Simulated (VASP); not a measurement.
Crystal: Cs3TlS2.

```xyz
6
Lattice="6.3457 0.0000 0.0000 -3.1728 5.4955 0.0000 0.0000 0.0000 6.4952" Properties=species:S:1:pos:R:3 pbc="T T T"
Cs    0.0000    3.6637    0.0000
Cs    3.1728    1.8318    0.0000
Cs    0.0000    0.0000    3.2476
Tl    0.0000    0.0000    0.0000
S     0.0000    3.6637    3.2476
S     3.1728    1.8318    3.2476
```

The cell was generated, and may not be a known phase.

```yaml
Program: VASP 6.6.1
Task: relaxation of cell and atoms
Functional: PBE
Potentials_or_basis: VASP PAW PBE potentials, release 64 (Cs_sv, Tl_d, S)
Cutoff: 600 eV
k_mesh: 3 × 3 × 4
Occupations: gaussian, width 0.1 eV
Spin: no spin polarisation
```

At the start: pressure 3.3 GPa; volume 37.75 Å³/atom.

**Question.** How do energy, volume and symmetry change on relaxing?

**Answer.** Over 7 steps the energy falls by 70.9 meV/atom and the volume is 46.35 Å³/atom (+22.8 %); space group P6/mmm (No. 191, to 0.1 Å) before and after.

Step by step:
| step | energy change (eV) | largest force (eV/Å) | pressure (GPa) | volume (Å³) |
| --- | --- | --- | --- | --- |
| 1 | 0.0000 | 0.0000 | 3.30 | 226.51 |
| 2 | -0.3462 | 0.0000 | 0.98 | 252.88 |
| 3 | -0.3819 | 0.0000 | -0.02 | 272.32 |
| 4 | -0.3852 | 0.0000 | 0.17 | 267.92 |
| 5 | -0.4120 | 0.0000 | 0.08 | 272.06 |
| 6 | -0.4246 | 0.0000 | 0.00 | 279.70 |
| 7 | -0.4257 | 0.0000 | 0.01 | 278.10 |

Final structure:
```
Cs Tl S
1.0
     6.82652    0.00000    0.00000
    -3.41326    5.91194    0.00000
     0.00000    0.00000    6.89084
Cs Tl S
3 1 2
Direct
  0.33333 0.66667 0.00000
  0.66667 0.33333 0.00000
  0.00000 0.00000 0.50000
  0.00000 0.00000 0.00000
  0.33333 0.66667 0.50000
  0.66667 0.33333 0.50000
```

Caveat: the k points lie up to 0.35 Å⁻¹ apart in the final cell; the volume moved by over 15 % at a fixed basis, so the end points are rough.

Run time: the PBE cell relaxation behind this (6 atoms in its input) took 9 min (wall time) on one MPI rank of Intel Xeon Platinum 8259CL (Skylake/Cascade Lake). The command was `mpirun -np 1 vasp_std > vasp.out`. The host was shared with other jobs.
